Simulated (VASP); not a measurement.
# Li2Rh (Fddd) in VASP: further runs, part 2 of 2

VASP 6.6.1. The steps go on from the part before.

## 3. Single point, PBE

This run uses another cell than the first one, of 13.06 Å³/atom.

INCAR reads:

```
SYSTEM = Li2Rh
PREC = Accurate
ENCUT = 520
EDIFF = 1E-6
ISMEAR = 0
SIGMA = 0.1
LREAL = .False.
LASPH = .True.
NELM = 80
ALGO = Fast
ISIF = 2
LWAVE = .False.
LCHARG = .False.
GGA = PE
NBANDS = 30
```

KPOINTS reads:

```
regular mesh
0
Gamma
  6 6 6
  0 0 0
```

POSCAR reads:

```
Li2Rh
1.0
    0.0000000000      3.7923364643      4.3738999885
    2.3621667737      0.0000000000      4.3738999885
    2.3621667737      3.7923364643      0.0000000000
Li Rh
4 2
Direct
    0.0824057339      0.4175942661      0.0824057339
    0.4175942661      0.0824057339      0.4175942661
    0.1675942661      0.8324057339      0.1675942661
    0.8324057339      0.1675942661      0.8324057339
    0.7500000000      0.7500000000      0.7500000000
    0.5000000000      0.5000000000      0.5000000000
```

Potentials or basis: VASP PAW PBE potentials, release 64 (Li_sv, Rh_pv).

On the command line:

```bash
cat potpaw_PBE.64/Li_sv/POTCAR potpaw_PBE.64/Rh_pv/POTCAR > POTCAR
mpirun -np 1 vasp_std > vasp.out
```

OUTCAR:

```text
SYSTEM = Li2Rh
   PREC = Accurate
   ENCUT = 520
   EDIFF = 1E-6
   ISMEAR = 0
   LREAL = .False.
   LASPH = .True.
   NELM = 80
   ISIF = 2
   GGA = PE

 ion  position               nearest neighbor table
   1  0.082  0.418  0.082-   5 2.52   2 2.54   6 2.56   6 2.56   3 2.57   3 2.57   5 2.68   5 2.68

   2  0.418  0.082  0.418-   5 2.52   1 2.54   6 2.56   6 2.56   4 2.57   4 2.57   5 2.68   5 2.68

   3  0.168  0.832  0.168-   6 2.52   4 2.54   5 2.56   5 2.56   1 2.57   1 2.57   6 2.68   6 2.68

   4  0.832  0.168  0.832-   6 2.52   3 2.54   5 2.56   5 2.56   2 2.57   2 2.57   6 2.68   6 2.68

   5  0.750  0.750  0.750-   1 2.52   2 2.52   4 2.56   3 2.56   4 2.56   3 2.56   2 2.68   2 2.68
                             1 2.68   1 2.68   6 3.13   6 3.13   6 3.13   6 3.13
   6  0.500  0.500  0.500-   3 2.52   4 2.52   1 2.56   2 2.56   1 2.56   2 2.56   3 2.68   3 2.68
                             4 2.68   4 2.68   5 3.13   5 3.13   5 3.13   5 3.13

  LATTYP: Found a face centered orthorhombic cell.
 ALAT       =     4.7243335474
 B/A-ratio  =     1.6054482294
 C/A-ratio  =     1.8516474100

  Lattice vectors:

 A1 = (   0.0000000000,   3.7923364643,   4.3738999885)
 A2 = (   2.3621667737,   0.0000000000,   4.3738999885)
 A3 = (   2.3621667737,   3.7923364643,   0.0000000000)

Analysis of symmetry for initial positions (statically):
=====================================================================
 Subroutine PRICEL returns:
 Original cell was already a primitive cell.

 Routine SETGRP: Setting up the symmetry group for a
 face centered orthorhombic supercell.

 Subroutine GETGRP returns: Found  8 space group operations
 (whereof  4 operations were pure point group operations)
 out of a pool of  8 trial point group operations.

The static configuration has the point symmetry D_2 .
 The point group associated with its full space group is D_2h.

Analysis of symmetry for dynamics (positions and initial velocities):
=====================================================================
 Subroutine PRICEL returns:
 Original cell was already a primitive cell.

 Routine SETGRP: Setting up the symmetry group for a
 face centered orthorhombic supercell.

 Subroutine GETGRP returns: Found  8 space group operations
 (whereof  4 operations were pure point group operations)
 out of a pool of  8 trial point group operations.

The dynamic configuration has the point symmetry D_2 .
 The point group associated with its full space group is D_2h.

 Subroutine INISYM returns: Found  8 space group operations
 (whereof  4 operations are pure point group operations),
 and found     1 'primitive' translations

----------------------------------------------------------------------------------------

                                     Primitive cell

  volume of cell :      78.3639

  direct lattice vectors                    reciprocal lattice vectors
     0.000000000  3.792336464  4.373899988    -0.211670067  0.131844841  0.114314457
     2.362166774  0.000000000  4.373899988     0.211670067 -0.131844841  0.114314457
     2.362166774  3.792336464  0.000000000     0.211670067  0.131844841 -0.114314457

  length of vectors
     5.789025563  4.970999193  4.467845983     0.274326584  0.274326584  0.274326584

[... 48 lines left out ...]
  0.500000 -0.000000 -0.000000      4.000000
  0.166667  0.166667  0.000000      2.000000
  0.333333  0.166667  0.000000      8.000000
[... 16 lines left out ...]
 -0.166667  0.166667  0.166667      8.000000
  0.500000  0.333333  0.166667      4.000000
 [... further k-points ...]
   k-points           NKPTS =     46   k-points in BZ     NKDIM =     46   number of bands    NBANDS=     30
   number of dos      NEDOS =    301   number of ions     NIONS =      6
   total plane-waves  NPLWV =  69120
   dimension x,y,z NGX =    48 NGY =   40 NGZ =   36
   dimension x,y,z NGXF=    96 NGYF=   80 NGZF=   72
   ions per type =               4   2
   NGX,Y,Z   is equivalent  to a cutoff of  13.78, 13.38, 13.40 a.u.
   NGXF,Y,Z  is equivalent  to a cutoff of  27.57, 26.75, 26.79 a.u.
 SYSTEM =  Li2Rh
   PREC   = accura    normal or accurate (medium, high low for compatibility)
   ISTART =      0    job   : 0-new  1-cont  2-samecut
   ICHARG =      2    charge: 1-file 2-atom 10-const
   ISPIN  =      1    spin polarized calculation?
   LNONCOLLINEAR =      F non collinear calculations
   LSORBIT =      F    spin-orbit coupling
   LASPH  =      T    aspherical Exc in radial PAW
   ENCUT  =  520.0 eV  38.22 Ry    6.18 a.u.  10.76  9.24  8.31*2*pi/ulx,y,z
   NELM   =     80;   NELMIN=  2; NELMDL= -5     # of ELM steps
   EDIFF  = 0.1E-05   stopping-criterion for ELM
   LREAL  =      F    real-space projection
   EDIFFG = 0.1E-04   stopping-criterion for IOM
   NSW    =      0    number of steps for IOM
   IBRION =     -1    ionic relax: 0-MD 1-quasi-New 2-CG
   NFREE  =      0    steps in history (QN), initial steepest desc. (CG)
   ISIF   =      2    stress and relaxation
   ISYM   =      2    0-nonsym 1-usesym 2-fastsym
   POTIM  = 0.5000    time-step for ionic-motion
   TEBEG  =    0.0;   TEEND  =   0.0 temperature during run
   PSTRESS=    0.0 pullay stress
   NELECT =      42.0000    total number of electrons
   NUPDOWN=      -1.0000    fix difference up-down
   EMIN   =  10.00;   EMAX   =-10.00  energy-range for DOS
   EFERMI =   0.00;   METHOD = LEGACY
   ISMEAR =     0;   SIGMA  =   0.10  broadening in eV -4-tet -1-fermi 0-gaus
   EFERMI_NEDOS =   21; number of points for ismear=-14 and -15
   IALGO  =     68    algorithm
   IMIX   =      4    mixing-type and parameters
     AMIX     =   0.40;   BMIX     =  1.00
     AMIX_MAG =   1.60;   BMIX_MAG =  1.00
  volume/ion in A,a.u.               =      13.06        88.14
  Fermi-wavevector in a.u.,A,eV,Ry     =   1.329799  2.512955 24.060054  1.768364
  Thomas-Fermi vector in A             =   2.458934
   LORBIT       =      0    0 simple, 1 ext, 2 COOP (PROOUT), +10 PAW based schemes
   GGA     = PE    functional components
   LHFCALC =     F    Hartree Fock is set to
   AEXX    =    0.0000 exact exchange contribution
   IVDW    =     0    specifies the selected vdW correction
   LEPSILON=     F    determine dielectric tensor
   LRPA    =     F    only Hartree local field effects (RPA)
 non-spin polarized calculation
 RMM-DIIS sequential band-by-band and
 Gauss-broadening in eV      SIGMA  =   0.10
  energy-cutoff  :      520.00
  volume of cell :       78.36
 maximum number of plane-waves:      2124
 NGX is ok and might be reduce to    48

 number of electron      42.0000001 magnetization

 Free energy of the ion-electron system (eV)
  ---------------------------------------------------
  ext. energy  EPLUGINS =         0.00000000
  ---------------------------------------------------
  free energy    TOTEN  =       -22.14542798 eV

  energy without entropy =      -22.12357134  energy(sigma->0) =      -22.13449966

 E-fermi :   4.6212     XC(G=0): -10.3221

 val. band max:        4.6007828403   @ k =  -0.1667   0.5000   0.3333
 cond. band min:       4.6316856496   @ k =   0.3333  -0.1667   0.1667
 fundamental gap:      0.0309028093
 Fermi energy:         4.6211858917

 k-point     1 :       0.0000    0.0000    0.0000
  band No.  band energies     occupation
      1     -40.4517      2.00000
      2     -40.4126      2.00000
      3     -40.3828      2.00000
      4     -40.3812      2.00000
      5     -40.3435      2.00000
      6     -40.3327      2.00000
[... 781 lines left out ...]
     29      13.3377      0.00000
     30      13.5142      0.00000

 [... further k-points ...]

------------------------ aborting loop because EDIFF is reached ----------------------------------------

  FORCE on cell =-STRESS in cart. coord.  units (eV):
  Direction    XX          YY          ZZ          XY          YZ          ZX
  --------------------------------------------------------------------------------------
  -------------------------------------------------------------------------------------
  Total       -0.0102138     -0.0201659      0.0397825      0.0000000      0.0000000      0.0000000
  in kB       -0.2088250     -0.4122996      0.8133675      0.0000000      0.0000000      0.0000000
  external PRESSURE =       0.0640810 kB  Pullay stress =       0.0000000 kB

 VOLUME and BASIS-vectors are now :
 -----------------------------------------------------------------------------
  energy-cutoff  :      520.00
  volume of cell :       78.36
      direct lattice vectors                 reciprocal lattice vectors
     0.000000000  3.792336464  4.373899988    -0.211670067  0.131844841  0.114314457
     2.362166774  0.000000000  4.373899988     0.211670067 -0.131844841  0.114314457
     2.362166774  3.792336464  0.000000000     0.211670067  0.131844841 -0.114314457

 POSITION                                       TOTAL-FORCE (eV/Angst)
 -----------------------------------------------------------------------------------
      1.18108      0.62502      2.18695         0.000000      0.016340     -0.000000
      1.18108      3.16732      2.18695         0.000000     -0.016340     -0.000000
      2.36217      1.27115      4.37390        -0.000000     -0.016340      0.000000
      2.36217      6.31353      4.37390        -0.000000      0.016340      0.000000
      3.54325      5.68850      6.56085        -0.000000      0.000000     -0.000000
      2.36217      3.79234      4.37390         0.000000      0.000000      0.000000
 -----------------------------------------------------------------------------------
    total drift:                               -0.000000     -0.000000     -0.000000

  FREE ENERGIE OF THE ION-ELECTRON SYSTEM (eV)
  ---------------------------------------------------
  free  energy   TOTEN  =       -22.1454279760 eV

  energy  without entropy=      -22.1235713448  energy(sigma->0) =      -22.13449966
```

Wall time 2.6 min (1 thread of AMD EPYC 9R45 (Zen 5), shared host); peak memory 0.25 GiB.

What came out:

```yaml
Free_energy: -22.1454 eV
Largest_force: 0.016 eV/Å
Band_gap_on_the_k_mesh: zero (bands 21 and 22 overlap by 0.46 eV)
```

Forces in eV/Å, atoms in the order of the input:
```
Li   0.000  0.016  0.000
Li   0.000 -0.016  0.000
Li   0.000 -0.016  0.000
Li   0.000  0.016  0.000
Rh   0.000  0.000  0.000
Rh   0.000  0.000  0.000
```

Caveat: the cutoff is under 1.25 times the usual one of these potentials, so pressure, stress and relaxed cells hold a basis-set (Pulay) error.

## 4. Single point, PBE

This run uses another cell than the first one, of 13.06 Å³/atom.

INCAR reads:

```
SYSTEM = Li2Rh
  PREC = Accurate
  ENCUT = 520
  EDIFF = 1E-6
  ISMEAR = 0
  SIGMA = 0.1
  LREAL = .False.
  LASPH = .True.
  NELM = 80
  ALGO = Fast
  ISIF = 2
  LWAVE = .False.
  LCHARG = .False.
  GGA = PE
  NBANDS = 30
```

KPOINTS reads:

```
regular mesh
0
Gamma
  10 10 10
  0 0 0
```

POSCAR reads:

```
Li2Rh
1.0
    0.0000000000      3.7847619620      4.3859037485
    2.3611306723      0.0000000000      4.3859037485
    2.3611306723      3.7847619620      0.0000000000
Li Rh
4 2
Direct
    0.0828379469      0.4171620531      0.0828379469
    0.4171620531      0.0828379469      0.4171620531
    0.1671620531      0.8328379469      0.1671620531
    0.8328379469      0.1671620531      0.8328379469
    0.7500000000      0.7500000000      0.7500000000
    0.5000000000      0.5000000000      0.5000000000
```

On the command line:

```bash
cat potpaw_PBE.64/Li_sv/POTCAR potpaw_PBE.64/Rh_pv/POTCAR > POTCAR
mpirun -np 1 vasp_std > vasp.out
```

Wall time 11 min (1 thread of AMD EPYC 9R45 (Zen 5), shared host); peak memory 0.43 GiB.

The run converged. Its results:

```
Free energy            : -22.1446 eV
Band gap on the k mesh : zero (bands 21 and 22 overlap by 0.54 eV)
```

Levels at points of the mesh, in eV from the Fermi level:
| k point | band 18 | band 19 | band 20 | band 21 | band 22 | band 23 | band 24 | band 25 |
| --- | --- | --- | --- | --- | --- | --- | --- | --- |
| (0.00, 0.00, 0.00) | -1.14 | -0.98 | -0.25 | -0.09 | 0.75 | 4.66 | 4.67 | 5.51 |
| (0.50, 0.00, 0.00) | -0.94 | -0.77 | -0.73 | -0.17 | -0.13 | 1.77 | 2.26 | 3.10 |
| (0.50, 0.50, 0.00) | -1.45 | -0.19 | -0.19 | -0.18 | -0.18 | 3.93 | 3.93 | 5.70 |
| (0.50, 0.00, 0.50) | -1.11 | -0.55 | -0.55 | 0.04 | 0.04 | 1.44 | 1.44 | 5.03 |
| (0.00, 0.50, 0.50) | -0.94 | -0.86 | -0.86 | 0.24 | 0.24 | 0.97 | 0.97 | 2.98 |

Caveat: the cutoff is under 1.25 times the usual one of these potentials, so pressure, stress and relaxed cells hold a basis-set (Pulay) error.

## 5. Relaxation of cell and atoms, PBE

INCAR reads:

```
ALGO = Fast
EDIFF = 1E-6
EDIFFG = -0.04
ENCUT = 600
GGA = PE
IBRION = 2
ISIF = 3
ISMEAR = 0
LASPH = T
LCHARG = F
LREAL = F
LWAVE = F
NELM = 100
NSW = 90
PREC = Accurate
SIGMA = 0.1
```

KPOINTS reads:

```
k-points
0
Gamma
  6 6 6
```

POSCAR reads:

```
Li2Rh
1.0
    0.0000000000      3.8360890598      3.9697653056
    2.2231244636      0.0000000000      3.9697653056
    2.2231244636      3.8360890598      0.0000000000
Li Rh
4 2
Direct
    0.0830000000      0.4170000000      0.0830000000
    0.4170000000      0.0830000000      0.4170000000
    0.1670000000      0.8330000000      0.1670000000
    0.8330000000      0.1670000000      0.8330000000
    0.7500000000      0.7500000000      0.7500000000
    0.5000000000      0.5000000000      0.5000000000
```

On the command line:

```bash
cat potpaw_PBE.64/Li_sv/POTCAR potpaw_PBE.64/Rh_pv/POTCAR > POTCAR
mpirun -np 1 vasp_std > vasp.out
```

It took 11 min on 1 thread of AMD EPYC 9R45 (Zen 5), shared host; peak memory 0.27 GiB.

Results (log left out):

* Free energy: -22.1308 eV
* Relaxed volume: 13.08 Å³/atom
* Relaxed cell: a = 5.805 Å, b = 4.971 Å, c = 4.478 Å, α = 75.61°, β = 56.05°, γ = 48.34°
* Space group after relaxing (to 0.1 Å): Fddd (No. 70)
* Energy gained by relaxing: 87.6 meV/atom
* Ionic steps: 6
* Pressure after relaxing: 0.0 GPa
* Largest force after relaxing: 0.005 eV/Å
* Band gap on the k mesh: zero (bands 21 and 22 overlap by 0.45 eV)

Forces on the atoms (eV/Å):
```
Li   0.000 -0.005  0.000
Li   0.000  0.005  0.000
Li   0.000  0.005  0.000
Li   0.000 -0.005  0.000
Rh   0.000  0.000  0.000
Rh   0.000  0.000  0.000
```

Stress tensor (GPa, compression positive):
```
 0.24  0.00  0.00
 0.00 -0.41  0.00
 0.00  0.00  0.04
```

The path:
| step | energy change (eV) | largest force (eV/Å) | pressure (GPa) | volume (Å³) |
| --- | --- | --- | --- | --- |
| 1 | 0.0000 | 0.0753 | 12.49 | 67.71 |
| 2 | -0.4691 | 0.0325 | 1.51 | 76.66 |
| 3 | -0.4911 | 0.0688 | -1.45 | 80.44 |
| 4 | -0.4930 | 0.0617 | -0.90 | 79.65 |
| 5 | -0.5148 | 0.0370 | -0.51 | 79.10 |
| 6 | -0.5255 | 0.0053 | -0.05 | 78.50 |

Final structure:
```cif
data_structure
_symmetry_space_group_name_H-M 'P 1'
_symmetry_Int_Tables_number 1
_cell_length_a 5.8052
_cell_length_b 4.9713
_cell_length_c 4.4778
_cell_angle_alpha 75.611
_cell_angle_beta 56.046
_cell_angle_gamma 48.344
_cell_volume 78.50
loop_
_atom_site_label
_atom_site_type_symbol
_atom_site_fract_x
_atom_site_fract_y
_atom_site_fract_z
_atom_site_occupancy
Li1 Li 0.08282 0.41718 0.08282 1
Li2 Li 0.41718 0.08282 0.41718 1
Li3 Li 0.16718 0.83282 0.16718 1
Li4 Li 0.83282 0.16718 0.83282 1
Rh1 Rh 0.75000 0.75000 0.75000 1
Rh2 Rh 0.50000 0.50000 0.50000 1
```

Levels at points of the mesh, in eV from the Fermi level:
```
           k point  band 18  band 19  band 20  band 21  band 22  band 23  band 24  band 25
(0.00, 0.00, 0.00)    -1.13    -0.97    -0.22    -0.07     0.79     4.59     4.69     5.66
(0.50, 0.00, 0.00)    -0.94    -0.75    -0.70    -0.16    -0.12     1.77     2.28     3.12
(0.50, 0.50, 0.00)    -1.43    -0.20    -0.20    -0.17    -0.17     3.95     3.95     5.73
(0.50, 0.00, 0.50)    -1.10    -0.54    -0.54     0.06     0.06     1.51     1.51     5.02
(0.00, 0.50, 0.50)    -0.92    -0.86    -0.86     0.23     0.23     0.98     0.98     3.02
```

Caveat: the cutoff is under 1.25 times the usual one of these potentials, so pressure, stress and relaxed cells hold a basis-set (Pulay) error; the volume moved by over 15 % at a fixed basis, so the end points are rough.

## 6. The runs side by side

```csv
task,cell,k mesh,cutoff (eV),gap on the mesh (eV),largest force (eV/Å)
single point,"a = 5.520, b = 4.550, c = 4.434 Å, angles 75.8, 53.0, 51.1°, 6 atoms, atomic positions A",6 × 6 × 6,520,none,0.08
single point,"a = 5.789, b = 4.971, c = 4.468 Å, angles 75.4, 56.2, 48.3°, 6 atoms, atomic positions B",6 × 6 × 6,520,none,0.02
single point,"a = 5.793, b = 4.981, c = 4.461 Å, angles 75.5, 56.3, 48.2°, 6 atoms, atomic positions C",10 × 10 × 10,520,none,-
relaxation of cell and atoms,"relaxed from a = 5.520, b = 4.550, c = 4.434 Å, angles 75.8, 53.0, 51.1°, 6 atoms, atomic positions A",6 × 6 × 6,600,none,0.01
```

Alike in all rows: level PBE; potentials or basis VASP PAW PBE potentials, release 64 (Li_sv, Rh_pv); no spin polarisation; smearing gaussian 0.1 eV.

Caveats: the cutoff is under 1.25 times the usual one of these potentials, so pressure, stress and relaxed cells hold a basis-set (Pulay) error; the volume moved by over 15 % at a fixed basis, so the end points are rough (at least some runs).

Absolute energies hang on the potentials; compare differences alone.

The gap in the log of VASP goes by the Fermi energy; the results here count the filled bands.